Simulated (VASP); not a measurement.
## Si: vibrations by perturbation theory with PBE

Si:

```
CELL_PARAMETERS angstrom
0.00000 2.73505 2.73505
2.73505 0.00000 2.73505
2.73505 2.73505 0.00000
ATOMIC_POSITIONS crystal
Si 0.75000 0.75000 0.75000
Si 0.50000 0.50000 0.50000
```

```json
{
 "Program": "VASP 6.6.1",
 "Task": "vibrations by perturbation theory",
 "Functional": "PBE",
 "Potentials or basis": "VASP PAW PBE potentials, release 64 (Si)",
 "Cutoff": "500 eV",
 "k mesh": "8 × 8 × 8",
 "Occupations": "gaussian, width 0.01 eV",
 "Spin": "no spin polarisation",
 "Dipole correction": "no",
 "Further INCAR settings": "ALGO = Normal; EDIFF = 1e-08; NBANDS = 11; IBRION = 8; NSW = 1"
}
```

```yaml
Electronic_dielectric_tensor_diagonal: 14.15
Born_charges_mean_of_the_diagonal: Si +0.00 e
Highest_phonon_frequency_at_Γ: 503 cm⁻¹
```

Phonon frequencies in cm⁻¹ (negative: imaginary):
| q point | frequencies |
| --- | --- |
| (0.000, 0.000, 0.000) | 0 0 0 503 503 503 |

Electronic dielectric tensor:
```
14.15  0.00  0.00
 0.00 14.15  0.00
 0.00  0.00 14.15
```

Born effective charge tensors (e):
atom 1, Si
```
0.00 0.00 0.00
0.00 0.00 0.00
0.00 0.00 0.00
```
atom 2, Si
```
0.00 0.00 0.00
0.00 0.00 0.00
0.00 0.00 0.00
```

Run time: 4.1 min on 1 thread of Intel(R) Xeon(R) Processor (Emerald Rapids), with other jobs on the host, peak memory 0.22 GiB.
